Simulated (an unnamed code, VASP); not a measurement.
One calculation of C, two programs

File POSCAR:

```
C
1.0
    0.0000000000      1.6782436539      2.0138923847
    1.6782436539      0.0000000000      2.0138923847
    1.6782436539      1.6782436539      0.0000000000
C
2
Direct
    0.5000000000      0.5000000000      0.5000000000
    0.7500000000      0.7500000000      0.7500000000
```

The input INCAR.step1:

```
SYSTEM = C
ALGO = Normal
EDIFF = 1E-5
ENCUT = 1430
GGA = PE
GGA_COMPAT = .FALSE.
ISMEAR = 0
LASPH = .TRUE.
LCHARG = .FALSE.
LREAL = .FALSE.
LWAVE = .TRUE.
NBANDS = 11
NELM = 120
PREC = Accurate
SIGMA = 0.05
```

INCAR.step2

```
SYSTEM = C
ALGO = Normal
EDIFF = 1E-6
ENCUT = 1430
GGA_COMPAT = .FALSE.
ISIF = 2
ISMEAR = 0
ISTART = 1
LASPH = .TRUE.
LCHARG = .FALSE.
LMIXTAU = .TRUE.
LREAL = .FALSE.
LWAVE = .FALSE.
METAGGA = R2SCAN
NBANDS = 11
NELM = 120
PREC = Accurate
SIGMA = 0.05
```

File KPOINTS:

```
k-points
0
G
  12 12 12
  0 0 0
```

Input for the unnamed code:

```yaml
crystal:
  lattice:
    - [0.0, 1.6782436539, 2.0138923847]
    - [1.6782436539, 0.0, 2.0138923847]
    - [1.6782436539, 1.6782436539, 0.0]
  atoms:
    - { symbol: C, position: [0.5, 0.5, 0.5] }
    - { symbol: C, position: [0.75, 0.75, 0.75] }
basis:
  ecutwfc: 500
kpoints:
  mp_grid: { grid: [12, 12, 12] }
hamiltonian:
  xc: r2scan
scf:
  occupations: { method: gaussian, width: 0.05 }
output:
  forces: true
  stress: true
  eigenvalues: true
```

Alike in both runs: task single point; functional r2SCAN; k mesh 12 × 12 × 12; occupations gaussian, width 0.05 eV; no spin polarisation.

|  | VASP | unnamed code |
| --- | --- | --- |
| version | VASP 6.6.1 | unnamed code |
| potentials or method | VASP PAW PBE potentials, release 64 (C_h) | scalar-relativistic, plane waves, PAW |
| plane-wave cutoff (eV) | 1430 | 500 |
| valence electrons in the cell | 8 | 8 |

```csv
,VASP,unnamed code,unnamed code less VASP
gap on the k mesh at the Fermi level (eV),1.99,1.99,0.000
least direct gap on the mesh (eV),4.23,4.23,+0.002
pressure (GPa),-1.1,-0.5,+0.58
"traceless stress, the component that is largest in VASP (GPa)",-140.85,-140.60,+0.248
```

VASP's potentials were made for PBE, not for r2SCAN.

Cost of the runs:

- unnamed code: 6.1 s of wall time on 1 thread of an Intel Xeon at 2.5 GHz (Skylake/Cascade Lake), started by `dft run input.yaml --threads 1 --pin off --max-ram 2560MiB --backend cpu --events-out ev --progress --plain --runs-dir out`.

Each time is that of a single run on a host shared with other jobs, which can slow it. A run may also have computed things that aren't shown. The unnamed code was a development build. These times show the scale of the cost.
